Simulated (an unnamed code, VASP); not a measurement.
**BAs in VASP and in the unnamed code**

File POSCAR:

```
BAs
1.0
    0.0000000000      2.3646025850      2.4045142790
    2.3646025850      0.0000000000      2.4045142790
    2.3646025850      2.3646025850      0.0000000000
B As
1 1
Direct
    0.0000000000      0.0000000000      0.0000000000
    0.2500000000      0.2500000000      0.2500000000
```

The input INCAR.step1:

```
ALGO = Normal ; EDIFF = 1E-5
ENCUT = 520 ; GGA = PE
ISIF = 2 ; ISMEAR = 0
LASPH = True ; LCHARG = False
LREAL = False ; LWAVE = True
NBANDS = 11 ; NELM = 80
PREC = Accurate ; SIGMA = 0.01
```

The input INCAR.step2:

```
ALGO = Normal ; EDIFF = 1E-6
ENCUT = 520 ; GGA = PE
HFSCREEN = 0.2079 ; ISIF = 2
ISMEAR = 0 ; ISTART = 1
LASPH = True ; LCHARG = False
LHFCALC = True ; LREAL = False
LWAVE = False ; NBANDS = 11
NELM = 80 ; PREC = Accurate
PRECFOCK = Normal ; SIGMA = 0.01
```

KPOINTS

```
k-points
0
Gamma
  6 6 6
```

Input for the unnamed code:

```yaml
crystal:
  lattice:
    - [0.0, 2.364602585, 2.404514279]
    - [2.364602585, 0.0, 2.404514279]
    - [2.364602585, 2.364602585, 0.0]
  atoms:
    - { symbol: B, position: [0.0, 0.0, 0.0] }
    - { symbol: As, position: [0.25, 0.25, 0.25] }
kpoints:
  mp_grid: { grid: [6, 6, 6] }
  band_path:
    path:
      - [0.0, 0.0, 0.0]
      - [-0.5, -0.5, 0.0]
      - [-0.375, -0.375, 0.25]
      - [-0.375, 0.0, 0.375]
      - [0.0, 0.0, 0.5]
      - [-0.5, -0.25, 0.25]
      - [0.0, 0.398437, 0.398438]
    npoints: 1
hamiltonian:
  xc: hse06
scf:
  occupations: { method: fixed }
  n_extra_bands: 4
output:
  forces: true
  stress: true
  eigenvalues: true
```

Change from the starting cell: epitaxial_xy strain -1.1%.

Alike in both runs: task single point; functional HSE06; k mesh 6 × 6 × 6; no spin polarisation.

|  | VASP | unnamed code |
| --- | --- | --- |
| version | VASP 6.6.1 | unnamed code |
| potentials or method | VASP PAW PBE potentials, release 64 (B, As) | plane waves, PAW |
| plane-wave cutoff (eV) | 520 | 420 |
| occupations | gaussian, width 0.01 eV | fixed |
| valence electrons in the cell | 8 | 18 |

The unnamed code gave:

| Quantity | Value |
| --- | --- |
| gap on the k mesh at the Fermi level (eV) | 1.80 |
| pressure (GPa) | 1.5 |
| traceless stress, the component that is largest in VASP (GPa) | -2.58 |

What did VASP give for the same quantities?

gap on the k mesh at the Fermi level (eV): 1.80; pressure (GPa): 1.4; traceless stress, the component that is largest in VASP (GPa): -2.58.

VASP's potentials hold 8 valence electrons a cell and the unnamed code's 18, so a difference there can come from the potentials and not from the codes. The unnamed code's warnings: stress exchange threshold loose, stress scf threshold loose.

Cost of the runs:

- unnamed code: 32 s of wall time on 4 threads of an Intel Xeon Platinum 8259CL (Skylake/Cascade Lake), started by `dft run input.yaml --threads 4 --pin off --max-ram 4608MiB --backend cpu --events-out ev --progress --plain --runs-dir out`.

Each time is that of a single run on a host shared with other jobs, which can slow it. A run may also have computed things that aren't shown. The unnamed code was a development build.
